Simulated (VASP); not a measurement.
Input of a VASP 6.6.1 run:

File INCAR:

```
ALGO = Normal
DIPOL = 0.5 0.5 0.284
EDIFF = 1E-6
ENCUT = 400
GGA = PS
GGA_COMPAT = False
IDIPOL = 3
ISIF = 2
ISMEAR = 0
IVDW = 13
LASPH = True
LCHARG = False
LDIPOL = True
LREAL = False
LWAVE = False
NBANDS = 20
NELM = 120
NELMDL = -8
PREC = Accurate
SIGMA = 0.03
```

KPOINTS

```
k-points
0
Gamma
  12 12 1
```

The input POSCAR:

```
WSe2
1.0
    3.2499138610      0.0000000000      0.0000000000
   -1.6249569305      2.8145079637      0.0000000000
    0.0000000000      0.0000000000     30.5199999966
Se W
2 1
Direct
    0.6666666667      0.3333333333      0.2294236848
    0.6666666667      0.3333333333      0.3393836547
    0.3333333333      0.6666666667      0.2844036698
```

Potentials or basis: VASP PAW PBE potentials, release 64 (Se, W_sv).

Launch:

```bash
$ cat potpaw_PBE.64/Se/POTCAR potpaw_PBE.64/W_sv/POTCAR > POTCAR
$ mpirun -np 1 vasp_std > vasp.out
```

Question: Predict the largest force.

Answer: 0.062 eV/Å.

Question: Estimate the band gap on the k mesh.

Answer: 1.66 eV (least direct gap 1.77 eV).

Forces on the atoms (eV/Å):
```
Se   0.000  0.000 -0.062
Se   0.000  0.000  0.062
W    0.000  0.000  0.000
```

Caveat: the PAW data sets were made with another functional, which shifts forces and pressure a little; spin-orbit coupling is left out, which moves the levels of the heavy elements.

Timing: the PBEsol+D4 single point behind this (3 atoms in its input) took 2.3 min (wall time) on one MPI rank of Intel Xeon 8481C. The host was shared with other jobs.
